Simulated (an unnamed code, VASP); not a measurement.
## TaSe2: VASP beside the unnamed code

Contents of INCAR:

```
SYSTEM = TaSe2
PREC = Accurate
ENCUT = 400
EDIFF = 1E-6
ISMEAR = 0
SIGMA = 0.04
LREAL = .FALSE.
LASPH = .TRUE.
NELM = 120
ALGO = Normal
ISIF = 2
LWAVE = .FALSE.
LCHARG = .TRUE.
LDIPOL = .TRUE.
IDIPOL = 3
DIPOL = 0.5 0.5 0.372
GGA = PS
LELF = .TRUE.
LVHAR = .TRUE.
LVACPOTAV = .TRUE.
NBANDS = 18
GGA_COMPAT = .FALSE.
NELMDL = -8
```

Contents of KPOINTS:

```
Automatic mesh
0
G
  12 12 1
  0 0 0
```

The input POSCAR:

```
TaSe2
1.0
    3.3818115583      0.0000000000      0.0000000000
   -1.6909057792      2.9287347203      0.0000000000
    0.0000000000      0.0000000000     25.0200000000
Se Ta
2 1
Direct
    0.6666666667      0.3333333333      0.3048355368
    0.6666666667      0.3333333333      0.4389812274
    0.3333333333      0.6666666667      0.3720941520
```

Input for the unnamed code:

```yaml
crystal:
  lattice:
    - [3.3818115583, 0.0, 0.0]
    - [-1.6909057792, 2.9287347203, 0.0]
    - [0.0, 0.0, 25.02]
  atoms:
    - { symbol: Se, position: [0.6666666667, 0.3333333333, 0.3048355368] }
    - { symbol: Ta, position: [0.3333333333, 0.6666666667, 0.372094152] }
    - { symbol: Se, position: [0.6666666667, 0.3333333333, 0.4389812274] }
basis:
  ecutwfc: 420
kpoints:
  mp_grid: { grid: [12, 12, 1] }
hamiltonian:
  xc: pbesol
  pseudopotentials: { kind: paw, paw: { folder: soft_1 } }
scf:
  occupations: { method: gaussian, width: 0.04 }
  n_extra_bands: 7
  max_iter: 160
output:
  forces: true
  eigenvalues: true
  write_density: true
  write_potential: true
  elf: true
  volumetric_format: npy
efield:
  axis: 3
  dipole_correction: true
```

Alike in both runs: task single point; functional PBEsol; k mesh 12 × 12 × 1; occupations gaussian, width 0.04 eV; no spin polarisation.

|  | VASP | unnamed code |
| --- | --- | --- |
| version | VASP 6.6.1 | unnamed code |
| potentials or method | VASP PAW PBE potentials, release 64 (Se, Ta_pv), cutoff 400 eV | scalar-relativistic, plane waves, PAW |
| valence electrons in the cell | 23 | 45 |

The unnamed code gave:

| Property | Result |
| --- | --- |
| gap on the k mesh at the Fermi level (eV) | none |
| rms of the force components (eV/Å) | 0.042 |

Q: What did VASP give for the same quantities?

A: gap on the k mesh at the Fermi level (eV): none; rms of the force components (eV/Å): 0.052.

VASP's potentials were made for PBE, not for PBEsol, and the unnamed code warns of the same on its side. A gap of «none» marks a metal or a gap that the smearing closes. With one functional, cell and mesh, what is left measures potentials, basis and numerics. VASP's potentials hold 23 valence electrons a cell and the unnamed code's 45, so a difference there can come from the potentials and not from the codes. The unnamed code's warnings: xc potential rough in thin density.

Neither program's run includes spin-orbit coupling.

Time and hardware:

- unnamed code: 10 s of wall time on 2 threads of an Arm Neoverse V2, started by `dft run input.yaml --threads 2 --pin off --max-ram 5120MiB --backend cpu --events-out ev --progress --plain --runs-dir out`.

Each run was timed once on a host shared with other jobs, which can slow it. A run may also have computed things that aren't shown. The unnamed code was a development build.
